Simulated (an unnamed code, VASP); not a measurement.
LiBr: VASP beside the unnamed code

```
Li Br
1.0
     0.00000    2.73957    2.73957
     2.73957    0.00000    2.73957
     2.73957    2.73957    0.00000
Li Br
1 1
Direct
  0.00000 0.00000 0.00000
  0.50000 0.50000 0.50000
```

Alike in both runs: task single point; functional PBE; k mesh 8 × 8 × 8; non-collinear spin, spin-orbit coupling.

```csv
,VASP,unnamed code
version,VASP 6.6.1,unnamed code
potentials or method,"VASP PAW PBE potentials, release 64 (Li_sv, Br)","plane waves, PAW"
plane-wave cutoff (eV),750,420
occupations,"gaussian, width 0.01 eV",fixed
valence electrons in the cell,10,10
```

```tsv
	VASP	unnamed code	unnamed code less VASP
pressure (GPa)	0.4	0.5	+0.07
```

Time and hardware:

|  | VASP | unnamed code |
| --- | --- | --- |
| wall time | not given | 3.3 s |
| run on | 1 core | 2 threads |
| processor | AMD EPYC 7R43 (Zen 3) | Arm Neoverse V1 |
| launch command | `mpirun -np 1 vasp_ncl > vasp.out` | `dft run input.yaml --threads 2 --pin off --max-ram 2211MiB --backend cpu --events-out ev --progress --plain --runs-dir out` |

Each time is that of a single run on a host shared with other jobs, which can slow it. A time includes anything else that the run computed. The unnamed code was a development build. These times show the scale of the cost.
